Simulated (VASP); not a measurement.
Write the native input for VASP 6.6.1 that does the following.

```
Task                   : single point
Functional             : r2SCAN
Potentials or basis    : VASP PAW PBE potentials, release 64 (Yb)
Cutoff                 : 520 eV
k mesh                 : 10 × 10 × 10
Occupations            : gaussian, width 0.3 eV
Spin                   : no spin polarisation
Dipole correction      : no
Further INCAR settings : ALGO = Normal; EDIFF = 1e-06; NBANDS = 18
```

The system is Yb.

```xyz
1
Lattice="0.0000 2.6097 2.6097 2.6097 0.0000 2.6097 2.6097 2.6097 0.0000" Properties=species:S:1:pos:R:3 pbc="T T T"
Yb    0.0000    0.0000    0.0000
```

The input as run:

POSCAR

```
Yb
1.0
    0.0000000000      2.6096620394      2.6096620394
    2.6096620394      0.0000000000      2.6096620394
    2.6096620394      2.6096620394      0.0000000000
Yb
1
Direct
    0.0000000000      0.0000000000      0.0000000000
```

INCAR.step1

```
PREC = Accurate
ENCUT = 520
ISMEAR = 0
SIGMA = 0.3
LREAL = False
LASPH = True
NELM = 80
NBANDS = 18
GGA = PE
ALGO = Normal
EDIFF = 1E-4
LWAVE = True
LCHARG = False
```

INCAR.step2

```
PREC = Accurate
ENCUT = 520
EDIFF = 1E-6
ISMEAR = 0
SIGMA = 0.3
LREAL = False
LASPH = True
NELM = 80
ALGO = Normal
ISIF = 2
LWAVE = False
LCHARG = False
METAGGA = R2SCAN
LMIXTAU = True
NBANDS = 18
ISTART = 1
```

KPOINTS

```
Automatic mesh
0
Gamma
  10 10 10
```

Potentials or basis: VASP PAW PBE potentials, release 64 (Yb).

Launch:

```sh
$ cat potpaw_PBE.64/Yb/POTCAR > POTCAR
$ cp INCAR.step1 INCAR
$ mpirun -np 1 vasp_std > vasp.out
$ cp INCAR.step2 INCAR
$ mpirun -np 1 vasp_std > vasp.out
```

It gave:

The pressure is 1.0 GPa.

Caveat: so wide a smearing shifts energies and pressures; the PAW data sets were made with another functional, which shifts forces and pressure a little.

Wall time 93 s on 1 thread of Intel(R) Xeon(R) 6975P-C (Granite Rapids) (shared host), peak memory 0.19 GiB.
